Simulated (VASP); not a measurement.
# NaH6 (Pm-3m) in VASP: a series of runs, part 2 of 2

VASP 6.6.1. Earlier steps stand in the parts before.

## (3) Relaxation of cell and atoms, PBE

This run uses another cell than the first one, of 9.14 Å³/atom.

Contents of INCAR:

```
PREC = Accurate ; ENCUT = 500
EDIFF = 1E-7 ; ISMEAR = 0
SIGMA = 0.1 ; LREAL = F
LASPH = T ; NELM = 120
ALGO = Normal ; ISIF = 3
LWAVE = F ; LCHARG = F
GGA = PE ; IBRION = 2
NSW = 90 ; EDIFFG = -0.04
GGA_COMPAT = F ; NELMIN = 4
```

Contents of KPOINTS:

```
regular mesh
0
Gamma
  4 4 4
```

Contents of POSCAR:

```
NaH6
1.0
    3.9996011800      0.0000000000      0.0000000000
    0.0000000000      3.9996011800      0.0000000000
    0.0000000000      0.0000000000      3.9996011800
Na H
1 6
Direct
    0.5000000000      0.5000000000      0.5000000000
    0.0000000000      0.0000000000      0.2994000000
    0.0000000000      0.0000000000      0.7006000000
    0.2994000000      0.0000000000      0.0000000000
    0.7006000000      0.0000000000      0.0000000000
    0.0000000000      0.2994000000      0.0000000000
    0.0000000000      0.7006000000      0.0000000000
```

Potentials or basis: VASP PAW PBE potentials, release 64 (Na_pv, H).

The run is started by

```console
$ cat potpaw_PBE.64/Na_pv/POTCAR potpaw_PBE.64/H/POTCAR > POTCAR
$ mpirun -np 1 vasp_std > vasp.out
```

Wall time 2 min (1 thread of Intel Xeon 8481C, shared host); peak memory 0.16 GiB.

It converged, with:

```
Free energy                           : -20.2471 eV
Relaxed volume                        : 8.08 Å³/atom
Relaxed cell                          : a = 3.838 Å, b = 3.838 Å, c = 3.838 Å, α = 90.00°, β = 90.00°, γ = 90.00°
Space group after relaxing (to 0.1 Å) : Pm-3m (No. 221)
Pressure after relaxing               : -0.1 GPa
Largest force after relaxing          : 0.014 eV/Å
Band gap on the k mesh                : zero (an odd number of electrons rules out a gap without spin polarisation)
```

Forces on the atoms (eV/Å):
```
Na   0.000  0.000  0.000
H    0.000  0.000  0.014
H    0.000  0.000 -0.014
H    0.014  0.000  0.000
H   -0.014  0.000  0.000
H    0.000  0.014  0.000
H    0.000 -0.014  0.000
```

Final structure:
```
Na H
1.0
     3.83821    0.00000    0.00000
     0.00000    3.83821    0.00000
     0.00000    0.00000    3.83821
Na H
1 6
Cartesian
  1.9191 1.9191 1.9191
  0.0000 0.0000 1.4983
  0.0000 0.0000 2.3399
  1.4983 0.0000 0.0000
  2.3399 0.0000 0.0000
  0.0000 1.4983 0.0000
  0.0000 2.3399 0.0000
```

Levels at points of the mesh, in eV from the Fermi level:
```
           k point  band 4  band 5  band 6  band 7  band 8  band 9
(0.00, 0.00, 0.00)  -12.19   -7.44   -7.44    1.46    1.46    1.46
(0.50, 0.00, 0.00)  -10.92   -9.49   -7.27    1.40    2.56    2.56
(0.50, 0.50, 0.00)   -9.48   -9.12   -9.12   -0.47    0.64    3.75
(0.50, 0.50, 0.50)   -8.89   -8.89   -8.89   -2.83    0.98    0.98
```

Caveat: the k points lie up to 0.41 Å⁻¹ apart in the final cell, too coarse for converged energies and pressures of a metal; an odd number of electrons without spin polarisation forces a metal; a magnetic or distorted state may lie lower.

## (4) Single point, PBE

Contents of INCAR:

```
  ALGO = Normal
  EDIFF = 1E-6
  ENCUT = 500
  GGA = PE
  GGA_COMPAT = False
  ISIF = 2
  ISMEAR = 0
  LASPH = True
  LCHARG = True
  LELF = True
  LREAL = False
  LVHAR = True
  LWAVE = False
  NBANDS = 16
  NELM = 120
  PREC = Accurate
  SIGMA = 0.1
```

Contents of KPOINTS:

```
k-points
0
Gamma
  10 10 10
```

Contents of POSCAR:

```
NaH6
1.0
    4.0335219257      0.0000000000      0.0000000000
    0.0000000000      4.0335219257      0.0000000000
    0.0000000000      0.0000000000      4.0335219257
Na H
1 6
Direct
    0.5000000000      0.5000000000      0.5000000000
    0.0000000000      0.0000000000      0.3991693561
    0.0000000000      0.0000000000      0.6008306439
    0.3991693561      0.0000000000      0.0000000000
    0.6008306439      0.0000000000      0.0000000000
    0.0000000000      0.3991693561      0.0000000000
    0.0000000000      0.6008306439      0.0000000000
```

Potentials or basis: VASP PAW PBE potentials, release 64 (Na_pv, H).

The run is started by

```console
$ cat potpaw_PBE.64/Na_pv/POTCAR potpaw_PBE.64/H/POTCAR > POTCAR
$ mpirun -np 1 vasp_std > vasp.out
```

OUTCAR:

```text
EDIFF = 1E-6
   ENCUT = 500
   GGA = PE
   ISIF = 2
   ISMEAR = 0
   LASPH = True
   LREAL = False
   NELM = 120
   PREC = Accurate

 ion  position               nearest neighbor table
   1  0.500  0.500  0.500-
   2  0.000  0.000  0.399-   3 0.81
   3  0.000  0.000  0.601-   2 0.81
   4  0.399  0.000  0.000-   5 0.81
   5  0.601  0.000  0.000-   4 0.81
   6  0.000  0.399  0.000-   7 0.81
   7  0.000  0.601  0.000-   6 0.81
[... 665 lines left out ...]
  -------------------------------------------------------------------------------------
  Total       -0.1004569     -0.1004569     -0.1004569      0.0000000      0.0000000      0.0000000
  in kB       -2.4526584     -2.4526584     -2.4526584      0.0000000      0.0000000      0.0000000
  external PRESSURE =      -2.4526584 kB  Pullay stress =       0.0000000 kB

 VOLUME and BASIS-vectors are now :
 -----------------------------------------------------------------------------
  energy-cutoff  :      500.00
  volume of cell :       65.62
      direct lattice vectors                 reciprocal lattice vectors
     4.033521926  0.000000000  0.000000000     0.247922292  0.000000000  0.000000000
     0.000000000  4.033521926  0.000000000     0.000000000  0.247922292  0.000000000
     0.000000000  0.000000000  4.033521926     0.000000000  0.000000000  0.247922292

 POSITION                                       TOTAL-FORCE (eV/Angst)
 -----------------------------------------------------------------------------------
      2.01676      2.01676      2.01676        -0.000000      0.000000      0.000000
      0.00000      0.00000      1.61006        -0.000000      0.000000     -0.005745
      0.00000      0.00000      2.42346        -0.000000      0.000000      0.005745
      1.61006      0.00000      0.00000        -0.005745      0.000000     -0.000000
      2.42346      0.00000      0.00000         0.005745      0.000000      0.000000
      0.00000      1.61006      0.00000        -0.000000     -0.005745     -0.000000
      0.00000      2.42346      0.00000        -0.000000      0.005745     -0.000000
 -----------------------------------------------------------------------------------
    total drift:                                0.000000      0.000000      0.000000

  FREE ENERGIE OF THE ION-ELECTRON SYSTEM (eV)
  ---------------------------------------------------
  free  energy   TOTEN  =       -20.1671527884 eV

  energy  without entropy=      -20.1573136165  energy(sigma->0) =      -20.16223320
```

stdout:

```text
POSCAR found type information on POSCAR NaH
 POSCAR found :  2 types and       7 ions
 scaLAPACK will be used
 LDA part: xc-table for (Slater+PW92), standard interpolation
 POSCAR, INCAR and KPOINTS ok, starting setup
 FFT: planning ... GRIDC
 FFT: planning ... GRID_SOFT
 FFT: planning ... GRID
 WAVECAR not read
 entering main loop
```

Wall time 24 s (1 thread of Intel Xeon 8481C, shared host); peak memory 0.19 GiB.

What came out:

* Free energy: -20.1672 eV
* Pressure: -0.2 GPa
* Largest force: 0.006 eV/Å
* Band gap on the k mesh: zero (an odd number of electrons rules out a gap without spin polarisation)

Forces in eV/Å, atoms in the order of the input:
```
Na   0.000  0.000  0.000
H    0.000  0.000 -0.006
H    0.000  0.000  0.006
H   -0.006  0.000  0.000
H    0.006  0.000  0.000
H    0.000 -0.006  0.000
H    0.000  0.006  0.000
```

Caveat: an odd number of electrons without spin polarisation forces a metal; a magnetic or distorted state may lie lower.

## (5) Summary

| task | cell | k mesh | smearing | gap on the mesh (eV) | pressure (GPa) | largest force (eV/Å) |
| --- | --- | --- | --- | --- | --- | --- |
| single point | a = 4.034 Å, 7 atoms, atomic positions A | 6 × 6 × 6 | gaussian 0.2 eV | none | -0.1 | 0.03 |
| relaxation of cell and atoms | relaxed from a = 4.000 Å, 7 atoms, atomic positions B | 4 × 4 × 4 | gaussian 0.1 eV | none | -0.1 | 0.01 |
| single point | a = 4.034 Å, 7 atoms, atomic positions A | 10 × 10 × 10 | gaussian 0.1 eV | none | -0.2 | 0.01 |

Alike in all rows: level PBE; potentials or basis VASP PAW PBE potentials, release 64 (Na_pv, H); no spin polarisation; cutoff (eV) 500.

Caveats: some runs use coarse meshes; an odd number of electrons without spin polarisation forces a metal; a magnetic or distorted state may lie lower.

Absolute energies hang on the potentials; compare differences alone.
